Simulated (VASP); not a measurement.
# Re (Im-3m) in VASP: notebook, part 2 of 3

VASP 6.6.1. Earlier steps stand in the parts before.

## (4) Single point, LDA

INCAR

```
ALGO = Normal
EDIFF = 1E-6
ENCUT = 600
GGA_COMPAT = False
ISIF = 2
ISMEAR = 0
LASPH = True
LCHARG = False
LREAL = False
LWAVE = False
NBANDS = 10
NELM = 120
PREC = Accurate
SIGMA = 0.1
```

KPOINTS

```
k-points
0
Gamma
  14 14 14
```

POSCAR

```
Re
1.0
   -1.5344824217      1.5344824217      1.5344824217
    1.5344824217     -1.5344824217      1.5344824217
    1.5344824217      1.5344824217     -1.5344824217
Re
1
Direct
    0.0000000000      0.0000000000      0.0000000000
```

Potentials or basis: VASP PAW LDA potentials, release 64 (Re).

The run is started by

```sh
cat potpaw_LDA.64/Re/POTCAR > POTCAR
mpirun -np 1 vasp_std > vasp.out
```

OUTCAR:

```text
EDIFF = 1E-6
   ENCUT = 600
   ISIF = 2
   ISMEAR = 0
   LASPH = True
   LREAL = False
   NELM = 120
   PREC = Accurate

 ion  position               nearest neighbor table
   1  0.000  0.000  0.000-

  LATTYP: Found a body centered cubic cell.
 ALAT       =     3.0689648434

  Lattice vectors:

 A1 = (  -1.5344824217,   1.5344824217,   1.5344824217)
 A2 = (   1.5344824217,  -1.5344824217,   1.5344824217)
 A3 = (   1.5344824217,   1.5344824217,  -1.5344824217)

Analysis of symmetry for initial positions (statically):
=====================================================================
 Subroutine PRICEL returns:
 Original cell was already a primitive cell.

 Routine SETGRP: Setting up the symmetry group for a
 body centered cubic supercell.

 Subroutine GETGRP returns: Found 48 space group operations
 (whereof 48 operations were pure point group operations)
 out of a pool of 48 trial point group operations.

The static configuration has the point symmetry O_h .

Analysis of symmetry for dynamics (positions and initial velocities):
=====================================================================
 Subroutine PRICEL returns:
 Original cell was already a primitive cell.

 Routine SETGRP: Setting up the symmetry group for a
 body centered cubic supercell.

 Subroutine GETGRP returns: Found 48 space group operations
 (whereof 48 operations were pure point group operations)
 out of a pool of 48 trial point group operations.

The dynamic configuration has the point symmetry O_h .

 Subroutine INISYM returns: Found 48 space group operations
 (whereof 48 operations are pure point group operations),
 and found     1 'primitive' translations

----------------------------------------------------------------------------------------

                                     Primitive cell

  volume of cell :      14.4526

  direct lattice vectors                    reciprocal lattice vectors
    -1.534482422  1.534482422  1.534482422     0.000000000  0.325842768  0.325842768
     1.534482422 -1.534482422  1.534482422     0.325842768  0.000000000  0.325842768
     1.534482422  1.534482422 -1.534482422     0.325842768  0.325842768  0.000000000

  length of vectors
     2.657801518  2.657801518  2.657801518     0.460811262  0.460811262  0.460811262

  position of ions in fractional coordinates (direct lattice)
     0.000000000  0.000000000  0.000000000

  ion indices of the primitive-cell ions
   primitive index   ion index
                 1           1

----------------------------------------------------------------------------------------

 KPOINTS: k-points

Automatic generation of k-mesh.
 Grid dimensions read from file:
 generate k-points for:   14   14   14

 Generating k-lattice:

  Cartesian coordinates                     Fractional coordinates (reciprocal lattice)
     0.000000000  0.023274483  0.023274483     0.071428571  0.000000000  0.000000000
     0.023274483  0.000000000  0.023274483     0.000000000  0.071428571  0.000000000
     0.023274483  0.023274483  0.000000000     0.000000000  0.000000000  0.071428571

  Length of vectors
     0.032915090  0.032915090  0.032915090

  Shift w.r.t. Gamma in fractional coordinates (k-lattice)
     0.000000000  0.000000000  0.000000000

 Subroutine IBZKPT returns following result:
 ===========================================

 Found    104 irreducible k-points:

 Following reciprocal coordinates:
            Coordinates               Weight
  0.000000  0.000000  0.000000      1.000000
  0.071429  0.000000  0.000000     12.000000
  0.142857  0.000000  0.000000     12.000000
  0.214286  0.000000  0.000000     12.000000
  0.285714  0.000000  0.000000     12.000000
  0.357143  0.000000  0.000000     12.000000
[... 16 lines left out ...]
  0.285714  0.285714  0.000000     24.000000
  0.357143  0.285714  0.000000     24.000000
 [... further k-points ...]
   k-points           NKPTS =    104   k-points in BZ     NKDIM =    104   number of bands    NBANDS=     10
   number of dos      NEDOS =    301   number of ions     NIONS =      1
   total plane-waves  NPLWV =  13824
   dimension x,y,z NGX =    24 NGY =   24 NGZ =   24
   dimension x,y,z NGXF=    48 NGYF=   48 NGZF=   48
   ions per type =               1
   NGX,Y,Z   is equivalent  to a cutoff of  15.01, 15.01, 15.01 a.u.
   NGXF,Y,Z  is equivalent  to a cutoff of  30.02, 30.02, 30.02 a.u.
 SYSTEM =  unknown system
   PREC   = accura    normal or accurate (medium, high low for compatibility)
   ISTART =      0    job   : 0-new  1-cont  2-samecut
   ICHARG =      2    charge: 1-file 2-atom 10-const
   ISPIN  =      1    spin polarized calculation?
   LNONCOLLINEAR =      F non collinear calculations
   LSORBIT =      F    spin-orbit coupling
   LASPH  =      T    aspherical Exc in radial PAW
   ENCUT  =  600.0 eV  44.10 Ry    6.64 a.u.   5.31  5.31  5.31*2*pi/ulx,y,z
   NELM   =    120;   NELMIN=  2; NELMDL= -5     # of ELM steps
   EDIFF  = 0.1E-05   stopping-criterion for ELM
   LREAL  =      F    real-space projection
   EDIFFG = 0.1E-04   stopping-criterion for IOM
   NSW    =      0    number of steps for IOM
   IBRION =     -1    ionic relax: 0-MD 1-quasi-New 2-CG
   NFREE  =      0    steps in history (QN), initial steepest desc. (CG)
   ISIF   =      2    stress and relaxation
   ISYM   =      2    0-nonsym 1-usesym 2-fastsym
   POTIM  = 0.5000    time-step for ionic-motion
   TEBEG  =    0.0;   TEEND  =   0.0 temperature during run
   PSTRESS=    0.0 pullay stress
   NELECT =       7.0000    total number of electrons
   NUPDOWN=      -1.0000    fix difference up-down
   EMIN   =  10.00;   EMAX   =-10.00  energy-range for DOS
   EFERMI =   0.00;   METHOD = LEGACY
   ISMEAR =     0;   SIGMA  =   0.10  broadening in eV -4-tet -1-fermi 0-gaus
   EFERMI_NEDOS =   21; number of points for ismear=-14 and -15
   IALGO  =     38    algorithm
   IMIX   =      4    mixing-type and parameters
     AMIX     =   0.40;   BMIX     =  1.00
     AMIX_MAG =   1.60;   BMIX_MAG =  1.00
  volume/ion in A,a.u.               =      14.45        97.53
  Fermi-wavevector in a.u.,A,eV,Ry     =   1.285658  2.429542 22.489309  1.652918
  Thomas-Fermi vector in A             =   2.417780
   LORBIT       =      0    0 simple, 1 ext, 2 COOP (PROOUT), +10 PAW based schemes
   GGA     = CA    functional components
   LHFCALC =     F    Hartree Fock is set to
   AEXX    =    0.0000 exact exchange contribution
   IVDW    =     0    specifies the selected vdW correction
   LEPSILON=     F    determine dielectric tensor
   LRPA    =     F    only Hartree local field effects (RPA)
 non-spin polarized calculation
 Gauss-broadening in eV      SIGMA  =   0.10
  energy-cutoff  :      600.00
  volume of cell :       14.45
 maximum number of plane-waves:       496
 NGX is ok and might be reduce to    24

 number of electron       7.0000001 magnetization

 Free energy of the ion-electron system (eV)
  ---------------------------------------------------
  ext. energy  EPLUGINS =         0.00000000
  ---------------------------------------------------
  free energy    TOTEN  =       -13.43513875 eV

  energy without entropy =      -13.43032171  energy(sigma->0) =      -13.43273023

 E-fermi :   9.0162     XC(G=0): -13.9430

 val. band max:        8.9681574453   @ k =  -0.3571   0.4286   0.0714
 cond. band min:       9.0239374375   @ k =  -0.4286  -0.4286   0.1429
 fundamental gap:      0.0557799922
 Fermi energy:         9.0161776006

 k-point     1 :       0.0000    0.0000    0.0000
  band No.  band energies     occupation
      1      -1.8327      2.00000
      2       6.2138      2.00000
      3       6.2138      2.00000
      4       6.2138      2.00000
      5       9.7587      0.00000
      6       9.7587      0.00000
      7      24.6559      0.00000
      8      24.6559      0.00000
      9      24.6559      0.00000
     10      37.2074      0.00000
[... 287 lines left out ...]
 k-point    24 :       0.3571    0.2857    0.0000
  band No.  band energies     occupation
      1       3.1332      2.00000
      2       4.6777      2.00000
      3       5.4975      2.00000
      4      10.0330      0.00000
      5      10.6304      0.00000
      6      17.0038      0.00000
      7      18.5080      0.00000
      8      20.8342      0.00000
      9      26.6304      0.00000
     10      32.0657      0.00000

 [... further k-points ...]

------------------------ aborting loop because EDIFF is reached ----------------------------------------

  FORCE on cell =-STRESS in cart. coord.  units (eV):
  Direction    XX          YY          ZZ          XY          YZ          ZX
  --------------------------------------------------------------------------------------
  -------------------------------------------------------------------------------------
  Total        0.1366958      0.1366958      0.1366958     -0.0000000      0.0000000      0.0000000
  in kB       15.1537462     15.1537462     15.1537462     -0.0000000      0.0000000      0.0000000
  external PRESSURE =      15.1537462 kB  Pullay stress =       0.0000000 kB

 VOLUME and BASIS-vectors are now :
 -----------------------------------------------------------------------------
  energy-cutoff  :      600.00
  volume of cell :       14.45
      direct lattice vectors                 reciprocal lattice vectors
    -1.534482422  1.534482422  1.534482422     0.000000000  0.325842768  0.325842768
     1.534482422 -1.534482422  1.534482422     0.325842768  0.000000000  0.325842768
     1.534482422  1.534482422 -1.534482422     0.325842768  0.325842768  0.000000000

 POSITION                                       TOTAL-FORCE (eV/Angst)
 -----------------------------------------------------------------------------------
      0.00000      0.00000      0.00000         0.000000     -0.000000      0.000000
 -----------------------------------------------------------------------------------
    total drift:                               -0.000000      0.000000     -0.000000

  FREE ENERGIE OF THE ION-ELECTRON SYSTEM (eV)
  ---------------------------------------------------
  free  energy   TOTEN  =       -13.4351387549 eV

  energy  without entropy=      -13.4303217087  energy(sigma->0) =      -13.43273023
```

It took 14 s on 1 thread of Intel Xeon 8481C, shared host; peak memory 0.15 GiB.

What came out:

- Free energy: -13.4351 eV
- Pressure: 1.5 GPa
- Band gap on the k mesh: zero (an odd number of electrons rules out a gap without spin polarisation)

Caveat: spin-orbit coupling is left out, which moves the levels of the heavy elements.

(Part 2 of 3 ends here.)

The gap in the log of VASP goes by the Fermi energy; the results here count the filled bands.